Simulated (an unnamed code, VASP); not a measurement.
**TaBi: VASP beside the unnamed code**

Contents of INCAR:

```
ALGO = Normal
EDIFF = 1E-6
ENCUT = 500
GGA = PE
GGA_COMPAT = F
ISIF = 2
ISMEAR = -1
LASPH = T
LCHARG = F
LDAU = T
LDAUJ = 0 0
LDAUL = -1 2
LDAUPRINT = 1
LDAUTYPE = 2
LDAUU = 0 6
LMAXMIX = 4
LREAL = F
LWAVE = F
NBANDS = 20
NELM = 200
PREC = Accurate
SIGMA = 0.0166
```

File KPOINTS:

```
k-points
0
Gamma
  5 5 5
```

File POSCAR:

```
TaBi
1.0
    0.0000000000      2.9443640000      2.9443640000
    2.9443640000      0.0000000000      2.9443640000
    2.9443640000      2.9443640000      0.0000000000
Bi Ta
1 1
Direct
    0.0000000000      0.0000000000      0.0000000000
    0.5000000000      0.5000000000      0.5000000000
```

Input for the unnamed code:

```yaml
crystal:
  lattice:
    - [0.0, 2.944364, 2.944364]
    - [2.944364, 0.0, 2.944364]
    - [2.944364, 2.944364, 0.0]
  atoms:
    - { symbol: Bi, position: [0.0, 0.0, 0.0] }
    - { symbol: Ta, position: [0.5, 0.5, 0.5] }
  symmetry: { tolerance: 0.0003 }
kpoints:
  mp_grid: { grid: [5, 5, 5], shift: [0, 0, 0] }
magnetization:
  spin_polarized: false
scf:
  occupations: { method: fermi_dirac, width: 0.0166 }
  algorithm: direct_min
hamiltonian:
  pseudopotentials: { kind: paw }
  xc: pbe
  hubbard: { sites: [{ species: Ta, l: d, u_eff: 6.0 }], double_counting: fll }
basis:
  ecutwfc: 420
output:
  forces: true
  stress: true
  eigenvalues: true
  write_density: true
  write_potential: true
  elf: true
  volumetric_format: npy
```

Alike in both runs: task single point; functional PBE; k mesh 5 × 5 × 5; occupations fermi-dirac, width 0.0166 eV; no spin polarisation; Hubbard terms Ta d U = 6.0 eV.

```csv
,VASP,unnamed code
version,VASP 6.6.1,unnamed code
potentials or method,"VASP PAW PBE potentials, release 64 (Bi_d, Ta_pv)",PAW plane waves
plane-wave cutoff (eV),500,420
valence electrons in the cell,26,28
```

|  | VASP | unnamed code | unnamed code less VASP |
| --- | --- | --- | --- |
| gap on the k mesh at the Fermi level (eV) | none | none | - |
| pressure (GPa) | 1.9 | 0.1 | -1.78 |

The programs project onto different local orbitals, so the same U acts differently, and such runs can settle in different states. A gap of «none» marks a metal or a gap that the smearing closes. VASP's potentials hold 26 valence electrons a cell and the unnamed code's 28, so a difference there can come from the potentials and not from the codes. The unnamed code's warnings: filled band counts differ across k points.

The k mesh is coarse, so the values compare programs but aren't converged. Neither program's run includes spin-orbit coupling.
